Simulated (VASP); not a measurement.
# CuSi16 (a cell with a defect) in VASP: single point with PBE

Aim: the single point of CuSi16 (a cell with a defect) with PBE.

Program: VASP 6.6.1. These are calculated values, not measurements. Logs are shortened: lines on timing, memory, paths and dates and some standing lists are left out, and cuts for length are marked.

## 1. The cell of the first run

The cell holds a defect, 17 atoms: a = 7.679 Å, b = 7.679 Å, c = 7.679 Å, α = 60.00°, β = 60.00°, γ = 60.00°.

## 2. Single point, PBE

Contents of INCAR:

```
PREC = Accurate
ENCUT = 520
EDIFF = 1E-6
ISMEAR = 0
SIGMA = 0.05
LREAL = Auto
LASPH = True
NELM = 100
ALGO = Normal
ISIF = 2
LWAVE = False
LCHARG = False
GGA = PE
NBANDS = 52
NELECT = 74.0
```

Contents of KPOINTS:

```
Automatic mesh
0
Gamma
  2 2 2
```

Contents of POSCAR:

```
CuSi16
1.0
    0.0000000000      5.4300000000      5.4300000000
    5.4300000000      0.0000000000      5.4300000000
    5.4300000000      5.4300000000      0.0000000000
Si Cu
16 1
Direct
   -0.0025303867     -0.0027734807      0.0163771639
    0.1246489871      0.1244084715      0.1357259669
    0.0023464088      0.0019994475      0.5088267035
    0.1215200737      0.1212244936      0.6449808471
    0.0113965930      0.4971367403      0.0013814917
    0.1280327808      0.6249257827      0.1312946593
   -0.0034700737      0.4927465009      0.5034446593
    0.1340490792      0.6221201657      0.6270140884
    0.4973774401      0.0111002762      0.0014424494
    0.6251648250      0.1277637201      0.1313307551
    0.4930523020     -0.0038206262      0.5034900552
    0.6224465009      0.1336225599      0.6270868324
    0.5006456722      0.5003764273     -0.0101504604
    0.6372059853      0.6369374770      0.0974023020
    0.5016697974      0.5012406998      0.4681672192
    0.6142201657      0.6139059853      0.6144347145
    0.7625265193      0.7620773481      0.6881731123
```

Potentials or basis: VASP PAW PBE potentials, release 64 (Si, Cu).

Started as:

```
$ cat potpaw_PBE.64/Si/POTCAR potpaw_PBE.64/Cu/POTCAR > POTCAR
$ mpirun -np 1 vasp_std > vasp.out
```

OUTCAR:

```text
PREC = Accurate
   ENCUT = 520
   EDIFF = 1E-6
   ISMEAR = 0
   LREAL = Auto
   LASPH = True
   NELM = 100
   ISIF = 2
   GGA = PE
   NELECT = 74.0

 ion  position               nearest neighbor table
   1  0.997  0.997  0.016-   4 2.33   6 2.34  10 2.34   2 2.34
   2  0.125  0.124  0.136-   9 2.34   5 2.34   3 2.34   1 2.34
   3  0.002  0.002  0.509-   2 2.34   4 2.35   8 2.38  12 2.38  17 2.65
   4  0.122  0.121  0.645-   1 2.33   7 2.33  11 2.33   3 2.35
   5  0.011  0.497  0.001-   2 2.34   8 2.35   6 2.35  14 2.35
   6  0.128  0.625  0.131-   1 2.34   7 2.34  13 2.34   5 2.35
   7  0.997  0.493  0.503-   4 2.33   6 2.34  16 2.40   8 2.45  17 2.49
   8  0.134  0.622  0.627-  15 2.32   5 2.35  17 2.37   3 2.38   7 2.45
   9  0.497  0.011  0.001-   2 2.34  12 2.35  10 2.35  14 2.35
  10  0.625  0.128  0.131-   1 2.34  11 2.34  13 2.34   9 2.35
  11  0.493  0.996  0.503-   4 2.33  10 2.34  16 2.40  12 2.45  17 2.49
  12  0.622  0.134  0.627-  15 2.32   9 2.35  17 2.37   3 2.38  11 2.45
  13  0.501  0.500  0.990-   6 2.34  10 2.34  16 2.36  14 2.39  17 2.86
  14  0.637  0.637  0.097-  15 2.33   9 2.35   5 2.35  13 2.39  17 2.57
  15  0.502  0.501  0.468-   8 2.32  12 2.32  14 2.33  16 2.33
  16  0.614  0.614  0.614-  15 2.33  17 2.34  13 2.36  11 2.40   7 2.40
  17  0.763  0.762  0.688-  16 2.34   8 2.37  12 2.37   7 2.49  11 2.49  14 2.57   3 2.65  13 2.86

  LATTYP: Found a face centered cubic cell.
 ALAT       =    10.8600000000

  Lattice vectors:

 A1 = (   0.0000000000,   5.4300000000,   5.4300000000)
 A2 = (   5.4300000000,   0.0000000000,   5.4300000000)
 A3 = (   5.4300000000,   5.4300000000,   0.0000000000)

Analysis of symmetry for initial positions (statically):
=====================================================================
 Subroutine PRICEL returns:
 Original cell was already a primitive cell.

 Routine SETGRP: Setting up the symmetry group for a
 face centered cubic supercell.

 Subroutine GETGRP returns: Found  1 space group operations
 (whereof  1 operations were pure point group operations)
 out of a pool of 48 trial point group operations.

The static configuration has the point symmetry C_1 .

Analysis of symmetry for dynamics (positions and initial velocities):
=====================================================================
 Subroutine PRICEL returns:
 Original cell was already a primitive cell.

 Routine SETGRP: Setting up the symmetry group for a
 face centered cubic supercell.

 Subroutine GETGRP returns: Found  1 space group operations
 (whereof  1 operations were pure point group operations)
[... 123 lines left out ...]
   POTIM  = 0.5000    time-step for ionic-motion
   TEBEG  =    0.0;   TEEND  =   0.0 temperature during run
   PSTRESS=    0.0 pullay stress
   NELECT =      74.0000    total number of electrons
   NUPDOWN=      -1.0000    fix difference up-down
   EMIN   =  10.00;   EMAX   =-10.00  energy-range for DOS
   EFERMI =   0.00;   METHOD = LEGACY
   ISMEAR =     0;   SIGMA  =   0.05  broadening in eV -4-tet -1-fermi 0-gaus
   EFERMI_NEDOS =   21; number of points for ismear=-14 and -15
   IALGO  =     38    algorithm
   IMIX   =      4    mixing-type and parameters
     AMIX     =   0.40;   BMIX     =  1.00
     AMIX_MAG =   1.60;   BMIX_MAG =  1.00
  volume/ion in A,a.u.               =      18.84       127.11
  Fermi-wavevector in a.u.,A,eV,Ry     =   1.004636  1.898488 13.732283  1.009294
  Thomas-Fermi vector in A             =   2.137265
   LORBIT       =      0    0 simple, 1 ext, 2 COOP (PROOUT), +10 PAW based schemes
   GGA     = PE    functional components
   LHFCALC =     F    Hartree Fock is set to
   AEXX    =    0.0000 exact exchange contribution
   IVDW    =     0    specifies the selected vdW correction
   LEPSILON=     F    determine dielectric tensor
   LRPA    =     F    only Hartree local field effects (RPA)
 non-spin polarized calculation
 Gauss-broadening in eV      SIGMA  =   0.05
  energy-cutoff  :      520.00
  volume of cell :      320.21
 maximum number of plane-waves:      8646
 NGX is ok and might be reduce to    60

 number of electron      73.9999994 magnetization

 Free energy of the ion-electron system (eV)
  ---------------------------------------------------
  ext. energy  EPLUGINS =         0.00000000
  ---------------------------------------------------
  free energy    TOTEN  =       -94.21951364 eV

  energy without entropy =      -94.21949188  energy(sigma->0) =      -94.21950276

 E-fermi :   6.3948     XC(G=0):  -9.6093

 val. band max:        6.2745878915   @ k =   0.0000   0.0000   0.0000
 cond. band min:       6.5150325224   @ k =   0.0000   0.0000   0.0000
 fundamental gap:      0.2404446308
 Fermi energy:         6.3948102671

 k-point     1 :       0.0000    0.0000    0.0000
  band No.  band energies     occupation
      1      -5.8943      2.00000
      2      -3.5331      2.00000
      3      -3.5163      2.00000
      4      -3.4806      2.00000
      5      -3.4655      2.00000
      6      -2.0282      2.00000
[... 405 lines left out ...]
     48      10.4824      0.00000
     49      10.5097      0.00000
 [bands above 49 left out]

------------------------ aborting loop because EDIFF is reached ----------------------------------------

  FORCE on cell =-STRESS in cart. coord.  units (eV):
  Direction    XX          YY          ZZ          XY          YZ          ZX
  --------------------------------------------------------------------------------------
  -------------------------------------------------------------------------------------
  Total       -1.5039263     -1.5057548     -2.1834688     -0.5486471      0.1230961      0.1227349
  in kB       -7.5250199     -7.5341690    -10.9251669     -2.7452013      0.6159216      0.6141141
  external PRESSURE =      -8.6614520 kB  Pullay stress =       0.0000000 kB

 VOLUME and BASIS-vectors are now :
 -----------------------------------------------------------------------------
  energy-cutoff  :      520.00
  volume of cell :      320.21
      direct lattice vectors                 reciprocal lattice vectors
     0.000000000  5.430000000  5.430000000    -0.092081031  0.092081031  0.092081031
     5.430000000  0.000000000  5.430000000     0.092081031 -0.092081031  0.092081031
     5.430000000  5.430000000  0.000000000     0.092081031  0.092081031 -0.092081031

 POSITION                                       TOTAL-FORCE (eV/Angst)
 -----------------------------------------------------------------------------------
      5.50387      5.50519     10.83120        -0.003358     -0.003051     -0.003094
      1.41253      1.41384      1.35238         0.002322      0.002041      0.000926
      2.77379      2.77567      0.02360        -0.009209     -0.009782      0.012613
      4.16050      4.16210      1.31810         0.000484      0.001006     -0.009913
      2.70695      0.06938      2.76134        -0.004732      0.001023     -0.006686
      4.10628      1.40815      4.08856         0.000370     -0.003439     -0.000380
[... 9 lines left out ...]
      6.66989      6.67160      6.66872         0.005575      0.006884     -0.002221
      7.87486      7.87730      8.27860         0.009597      0.008656      0.021141
 -----------------------------------------------------------------------------------
    total drift:                               -0.004141     -0.004298      0.005910

  FREE ENERGIE OF THE ION-ELECTRON SYSTEM (eV)
  ---------------------------------------------------
  free  energy   TOTEN  =       -94.2195136366 eV

  energy  without entropy=      -94.2194918833  energy(sigma->0) =      -94.21950276
```

OSZICAR:

```text
N       E                     dE             d eps       ncg     rms          rms(c)
DAV:   1     0.325162035627E+03    0.32516E+03   -0.27697E+04   832   0.123E+03
[... 11 lines left out ...]
DAV:  13    -0.942238439797E+02   -0.50270E-02   -0.36867E-02  1344   0.396E+00    0.481E-01
DAV:  14    -0.942202329732E+02    0.36110E-02   -0.11701E-02  1336   0.238E+00    0.225E-01
DAV:  15    -0.942195774242E+02    0.65555E-03   -0.26373E-03  1284   0.105E+00    0.889E-02
DAV:  16    -0.942195698063E+02    0.76179E-05   -0.52497E-04  1304   0.116E-01    0.542E-02
DAV:  17    -0.942195243860E+02    0.45420E-04   -0.62678E-05  1456   0.215E-01    0.282E-02
DAV:  18    -0.942195122094E+02    0.12177E-04   -0.53748E-05  1336   0.171E-01    0.723E-03
DAV:  19    -0.942195136962E+02   -0.14868E-05   -0.24328E-05  1272   0.611E-02    0.492E-03
DAV:  20    -0.942195136366E+02    0.59621E-07   -0.11523E-06   656   0.177E-02
   1 F= -.94219514E+02 E0= -.94219503E+02  d E =-.217533E-04
```

Wall time 6.5 min (1 thread of Intel Xeon Platinum 8259CL at 2.50GHz (Skylake/Cascade Lake), shared host); peak memory 0.49 GiB.

Results:

- Free energy: -94.2195 eV
- Largest force: 0.026 eV/Å

Forces on the atoms (eV/Å):
```
Si  -0.003 -0.003 -0.003
Si   0.002  0.002  0.001
Si  -0.009 -0.010  0.013
Si   0.000  0.001 -0.010
Si  -0.005  0.001 -0.007
Si   0.000 -0.003  0.000
Si  -0.006  0.012  0.016
Si  -0.023 -0.003 -0.011
Si   0.002 -0.004 -0.006
Si  -0.003  0.001 -0.001
Si   0.012 -0.006  0.016
Si  -0.003 -0.022 -0.011
Si   0.011  0.010 -0.004
Si  -0.001 -0.001 -0.021
Si   0.011  0.010  0.008
Si   0.006  0.007 -0.002
Cu   0.010  0.009  0.021
```

Levels at points of the mesh, in eV from the Fermi level:
| k point | band 35 | band 36 | band 37 | band 38 | band 39 | band 40 |
| --- | --- | --- | --- | --- | --- | --- |
| (0.00, 0.00, 0.00) | -0.64 | -0.20 | -0.12 | 0.12 | 0.49 | 0.59 |
| (0.50, 0.00, 0.00) | -0.86 | -0.83 | -0.72 | 0.56 | 1.12 | 1.29 |
| (0.00, 0.50, 0.00) | -0.86 | -0.83 | -0.72 | 0.56 | 1.12 | 1.29 |
| (0.00, 0.00, 0.50) | -0.88 | -0.71 | -0.53 | 0.54 | 1.02 | 1.30 |
| (0.50, 0.50, 0.50) | -0.89 | -0.80 | -0.79 | 0.46 | 1.21 | 1.29 |
| (0.50, 0.50, 0.00) | -1.50 | -1.41 | -1.07 | 0.67 | 1.01 | 1.98 |
| (0.00, 0.50, 0.50) | -1.44 | -1.42 | -1.02 | 0.65 | 1.03 | 1.98 |
| (0.50, 0.00, 0.50) | -1.44 | -1.42 | -1.02 | 0.65 | 1.03 | 1.98 |

Caveat: the k points lie up to 0.50 Å⁻¹ apart; the cell carries a net charge on a neutralising background, which shifts energy and pressure; the cell is charged against a uniform background, so pressure and absolute levels hang on convention.
